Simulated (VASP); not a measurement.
# NbP (I4_1md) in VASP: notebook, part 2 of 2

VASP 6.6.1. The steps go on from the part before.

### Step 6. Single point, revPBE

This run uses another cell than the first one, of 16.17 Å³/atom.

Input file INCAR:

```
SYSTEM = NbP
PREC = Accurate ; ENCUT = 520
EDIFF = 1E-6 ; ISMEAR = -1
SIGMA = 0.05 ; LREAL = .FALSE.
LASPH = .TRUE. ; NELM = 80
ALGO = Normal ; ISIF = 2
LWAVE = .FALSE. ; LCHARG = .FALSE.
GGA = RE ; NBANDS = 26
```

Input file KPOINTS:

```
regular mesh
0
G
  11 11 11
  0 0 0
```

Input file POSCAR:

```
NbP
1.0
   -1.6786131690      1.6786131690      5.7381743990
    1.6786131690     -1.6786131690      5.7381743990
    1.6786131690      1.6786131690     -5.7381743990
Nb P
2 2
Direct
    0.2499953966      0.7499953966      0.5000000000
    0.4999953966      0.4999953966      0.0000000000
    0.8326331734      0.3326331734      0.5000000000
    0.0826331734      0.0826331734      0.0000000000
```

Potentials or basis: VASP PAW PBE potentials, release 64 (Nb_sv, P).

Started as:

```
$ cat potpaw_PBE.64/Nb_sv/POTCAR potpaw_PBE.64/P/POTCAR > POTCAR
$ mpirun -np 1 vasp_std > vasp.out
```

OUTCAR:

```text
SYSTEM = NbP
   PREC = Accurate
   ENCUT = 520
   EDIFF = 1E-6
   ISMEAR = -1
   LREAL = .FALSE.
   LASPH = .TRUE.
   NELM = 80
   ISIF = 2
   GGA = RE

 ion  position               nearest neighbor table
   1  0.250  0.750  0.500-   4 2.55   4 2.55   3 2.56   3 2.56   3 2.56   3 2.56
   2  0.500  0.500  0.000-   3 2.55   3 2.55   4 2.56   4 2.56   4 2.56   4 2.56
   3  0.833  0.333  0.500-   2 2.55   2 2.55   1 2.56   1 2.56   1 2.56   1 2.56
   4  0.083  0.083  0.000-   1 2.55   1 2.55   2 2.56   2 2.56   2 2.56   2 2.56

  LATTYP: Found a body centered tetragonal cell.
 ALAT       =     3.3572263380
 C/A-ratio  =     3.4184018718

  Lattice vectors:

 A1 = (  -1.6786131690,   1.6786131690,   5.7381743990)
 A2 = (   1.6786131690,  -1.6786131690,   5.7381743990)
 A3 = (   1.6786131690,   1.6786131690,  -5.7381743990)

Analysis of symmetry for initial positions (statically):
=====================================================================
 Subroutine PRICEL returns:
 Original cell was already a primitive cell.

 Routine SETGRP: Setting up the symmetry group for a
 body centered tetragonal supercell.

 Subroutine GETGRP returns: Found  8 space group operations
 (whereof  4 operations were pure point group operations)
 out of a pool of 16 trial point group operations.

The static configuration has the point symmetry C_2v.
 The point group associated with its full space group is C_4v.

Analysis of symmetry for dynamics (positions and initial velocities):
=====================================================================
 Subroutine PRICEL returns:
 Original cell was already a primitive cell.

 Routine SETGRP: Setting up the symmetry group for a
 body centered tetragonal supercell.

 Subroutine GETGRP returns: Found  8 space group operations
 (whereof  4 operations were pure point group operations)
 out of a pool of 16 trial point group operations.

The dynamic configuration has the point symmetry C_2v.
 The point group associated with its full space group is C_4v.

 Subroutine INISYM returns: Found  8 space group operations
 (whereof  4 operations are pure point group operations),
 and found     1 'primitive' translations

----------------------------------------------------------------------------------------

                                     Primitive cell

  volume of cell :      64.6748

  direct lattice vectors                    reciprocal lattice vectors
    -1.678613169  1.678613169  5.738174399     0.000000000  0.297864934  0.087135727
     1.678613169 -1.678613169  5.738174399     0.297864934  0.000000000  0.087135727
     1.678613169  1.678613169 -5.738174399     0.297864934  0.297864934  0.000000000

  length of vectors
     6.209841365  6.209841365  6.209841365     0.310348439  0.310348439  0.421244629

  position of ions in fractional coordinates (direct lattice)
     0.249995397  0.749995397  0.500000000
     0.499995397  0.499995397  0.000000000
     0.832633173  0.332633173  0.500000000
     0.082633173  0.082633173  0.000000000

  ion indices of the primitive-cell ions
   primitive index   ion index
                 1           1
                 2           2
                 3           3
                 4           4

----------------------------------------------------------------------------------------

[... 26 lines left out ...]
  0.000000  0.000000  0.000000      1.000000
  0.090909  0.000000 -0.000000      8.000000
  0.181818  0.000000  0.000000      8.000000
  0.272727  0.000000 -0.000000      8.000000
  0.363636  0.000000 -0.000000      8.000000
  0.454545  0.000000 -0.000000      8.000000
[... 16 lines left out ...]
 -0.272727  0.181818  0.000000     16.000000
 -0.181818  0.181818  0.000000      4.000000
 [... further k-points ...]
   k-points           NKPTS =    126   k-points in BZ     NKDIM =    126   number of bands    NBANDS=     26
   number of dos      NEDOS =    301   number of ions     NIONS =      4
   total plane-waves  NPLWV = 110592
   dimension x,y,z NGX =    48 NGY =   48 NGZ =   48
   dimension x,y,z NGXF=    96 NGYF=   96 NGZF=   96
   ions per type =               2   2
   NGX,Y,Z   is equivalent  to a cutoff of  12.85, 12.85, 12.85 a.u.
   NGXF,Y,Z  is equivalent  to a cutoff of  25.70, 25.70, 25.70 a.u.
 SYSTEM =  NbP
   PREC   = accura    normal or accurate (medium, high low for compatibility)
   ISTART =      0    job   : 0-new  1-cont  2-samecut
   ICHARG =      2    charge: 1-file 2-atom 10-const
   ISPIN  =      1    spin polarized calculation?
   LNONCOLLINEAR =      F non collinear calculations
   LSORBIT =      F    spin-orbit coupling
   LASPH  =      T    aspherical Exc in radial PAW
   ENCUT  =  520.0 eV  38.22 Ry    6.18 a.u.  11.55 11.55 11.55*2*pi/ulx,y,z
   NELM   =     80;   NELMIN=  2; NELMDL= -5     # of ELM steps
   EDIFF  = 0.1E-05   stopping-criterion for ELM
   LREAL  =      F    real-space projection
   EDIFFG = 0.1E-04   stopping-criterion for IOM
   NSW    =      0    number of steps for IOM
   IBRION =     -1    ionic relax: 0-MD 1-quasi-New 2-CG
   NFREE  =      0    steps in history (QN), initial steepest desc. (CG)
   ISIF   =      2    stress and relaxation
   ISYM   =      2    0-nonsym 1-usesym 2-fastsym
   POTIM  = 0.5000    time-step for ionic-motion
   TEBEG  =    0.0;   TEEND  =   0.0 temperature during run
   PSTRESS=    0.0 pullay stress
   NELECT =      36.0000    total number of electrons
   NUPDOWN=      -1.0000    fix difference up-down
   EMIN   =  10.00;   EMAX   =-10.00  energy-range for DOS
   EFERMI =   0.00;   METHOD = LEGACY
   ISMEAR =    -1;   SIGMA  =   0.05  broadening in eV -4-tet -1-fermi 0-gaus
   EFERMI_NEDOS =   21; number of points for ismear=-14 and -15
   IALGO  =     38    algorithm
   IMIX   =      4    mixing-type and parameters
     AMIX     =   0.40;   BMIX     =  1.00
     AMIX_MAG =   1.60;   BMIX_MAG =  1.00
  volume/ion in A,a.u.               =      16.17       109.11
  Fermi-wavevector in a.u.,A,eV,Ry     =   1.346679  2.544854 24.674759  1.813544
  Thomas-Fermi vector in A             =   2.474491
   LORBIT       =      0    0 simple, 1 ext, 2 COOP (PROOUT), +10 PAW based schemes
   GGA     = RE    functional components
   LHFCALC =     F    Hartree Fock is set to
   AEXX    =    0.0000 exact exchange contribution
   IVDW    =     0    specifies the selected vdW correction
   LEPSILON=     F    determine dielectric tensor
   LRPA    =     F    only Hartree local field effects (RPA)
 non-spin polarized calculation
  energy-cutoff  :      520.00
  volume of cell :       64.67
 maximum number of plane-waves:      1757
 NGX is ok and might be reduce to    48
   NGX = 23   NGY = 23   NGZ = 23

 number of electron      35.9999999 magnetization

 Free energy of the ion-electron system (eV)
  ---------------------------------------------------
  ext. energy  EPLUGINS =         0.00000000
  ---------------------------------------------------
  free energy    TOTEN  =       -33.82388359 eV

  energy without entropy =      -33.81835927  energy(sigma->0) =      -33.82112143

 E-fermi :  10.5617     XC(G=0): -11.9332

 val. band max:       10.5500181298   @ k =  -0.0909   0.4545   0.0909
 cond. band min:      10.5948504733   @ k =  -0.0909  -0.4545   0.0909
 fundamental gap:      0.0448323434
 Fermi energy:        10.5616985127

 k-point     1 :       0.0000    0.0000    0.0000
  band No.  band energies     occupation
      1     -44.4161      2.00000
      2     -44.3796      2.00000
      3     -20.6679      2.00000
      4     -20.4755      2.00000
      5     -20.4755      2.00000
      6     -20.3359      2.00000
[... 685 lines left out ...]
     25      14.6996      0.00000
     26      15.9150      0.00000

 [... further k-points ...]

------------------------ aborting loop because EDIFF is reached ----------------------------------------

  FORCE on cell =-STRESS in cart. coord.  units (eV):
  Direction    XX          YY          ZZ          XY          YZ          ZX
  --------------------------------------------------------------------------------------
  -------------------------------------------------------------------------------------
  Total       -0.2092490     -0.2092490     -0.2009675      0.0000000      0.0000000      0.0000000
  in kB       -5.1836886     -5.1836886     -4.9785331      0.0000000      0.0000000      0.0000000
  external PRESSURE =      -5.1153035 kB  Pullay stress =       0.0000000 kB

 VOLUME and BASIS-vectors are now :
 -----------------------------------------------------------------------------
  energy-cutoff  :      520.00
  volume of cell :       64.67
      direct lattice vectors                 reciprocal lattice vectors
    -1.678613169  1.678613169  5.738174399     0.000000000  0.297864934  0.087135727
     1.678613169 -1.678613169  5.738174399     0.297864934  0.000000000  0.087135727
     1.678613169  1.678613169 -5.738174399     0.297864934  0.297864934  0.000000000

 POSITION                                       TOTAL-FORCE (eV/Angst)
 -----------------------------------------------------------------------------------
      1.67861      0.00000      2.86903        -0.000000     -0.000000     -0.001744
      0.00000      0.00000      5.73812        -0.000000     -0.000000     -0.001744
     -0.00000      1.67861      3.81741        -0.000000      0.000000      0.001744
      0.00000      0.00000      0.94833         0.000000     -0.000000      0.001744
 -----------------------------------------------------------------------------------
    total drift:                               -0.000000     -0.000000      0.000179

  FREE ENERGIE OF THE ION-ELECTRON SYSTEM (eV)
  ---------------------------------------------------
  free  energy   TOTEN  =       -33.8238835943 eV

  energy  without entropy=      -33.8183592651  energy(sigma->0) =      -33.82112143
```

OSZICAR:

```text
N       E                     dE             d eps       ncg     rms          rms(c)
DAV:   1     0.351943247000E+03    0.35194E+03   -0.19056E+04  6552   0.138E+03
DAV:   2    -0.624144256163E+01   -0.35818E+03   -0.34803E+03  7786   0.507E+02
DAV:   3    -0.343152197492E+02   -0.28074E+02   -0.27576E+02 12016   0.106E+02
DAV:   4    -0.360895976068E+02   -0.17744E+01   -0.17650E+01  9936   0.216E+01
DAV:   5    -0.361595595850E+02   -0.69962E-01   -0.69912E-01 11640   0.466E+00    0.130E+01
DAV:   6    -0.338028946383E+02    0.23567E+01   -0.82944E+00 10088   0.200E+01    0.508E+00
DAV:   7    -0.338228838164E+02   -0.19989E-01   -0.64834E-01 10000   0.436E+00    0.325E+00
DAV:   8    -0.338233070852E+02   -0.42327E-03   -0.82105E-02 10114   0.194E+00    0.510E-01
DAV:   9    -0.338233800325E+02   -0.72947E-04   -0.79729E-03 10690   0.529E-01    0.341E-01
DAV:  10    -0.338239150919E+02   -0.53506E-03   -0.20861E-03  7702   0.434E-01    0.699E-02
DAV:  11    -0.338238903037E+02    0.24788E-04   -0.14096E-04 10404   0.961E-02    0.276E-02
DAV:  12    -0.338238874213E+02    0.28824E-05   -0.52438E-06  8878   0.215E-02    0.122E-02
DAV:  13    -0.338238838226E+02    0.35987E-05   -0.21205E-06  5634   0.149E-02    0.357E-03
DAV:  14    -0.338238835943E+02    0.22828E-06   -0.43819E-07  4386   0.809E-03
   1 F= -.33823884E+02 E0= -.33821121E+02  d E =-.552433E-02
```

Run time: 10 min. Hardware: 1 thread of Intel Xeon 8259CL, shared host; peak memory 0.43 GiB.

What came out:

| Property | Result |
| --- | --- |
| Free energy | -33.8239 eV |
| Pressure | -0.5 GPa |

Caveat: the PAW data sets were made with another functional, which shifts forces and pressure a little.

### Step 7. The runs side by side

```tsv
level	cell	smearing	gap on the mesh (eV)	pressure (GPa)	largest force (eV/Å)
RPBE	a = 6.210 Å, angles 148.7, 148.7, 44.8°, 4 atoms	fermi-dirac 0.05 eV	none	1.0	0.01
revPBE	a = 6.210 Å, angles 148.7, 148.7, 44.8°, 4 atoms	fermi-dirac 0.05 eV	none	0.3	0.01
BLYP	a = 6.210 Å, angles 148.7, 148.7, 44.8°, 4 atoms	fermi-dirac 0.05 eV	none	7.7	0.01
PBE	a = 6.210 Å, angles 148.7, 148.7, 44.8°, 4 atoms	gaussian 0.012 eV	none	-1.5	0.02
revPBE	a = 6.210 Å, angles 148.6, 148.6, 45.0°, 4 atoms	fermi-dirac 0.05 eV	-	-0.5	-
```

Alike in all rows: task single point; potentials or basis VASP PAW PBE potentials, release 64 (Nb_sv, P); no spin polarisation; k mesh 11 × 11 × 11; cutoff (eV) 520.

The pressure there spans -1.5 GPa (PBE) to 7.7 GPa (BLYP); a positive pressure means that this level wants a larger cell, a negative one a smaller.

Caveats: the PAW data sets were made with another functional, which shifts forces and pressure a little (at least some runs); the cell stands under pressure (at least some runs).

Total energies depend on the potentials used, so only differences within one code and one set of settings carry meaning.
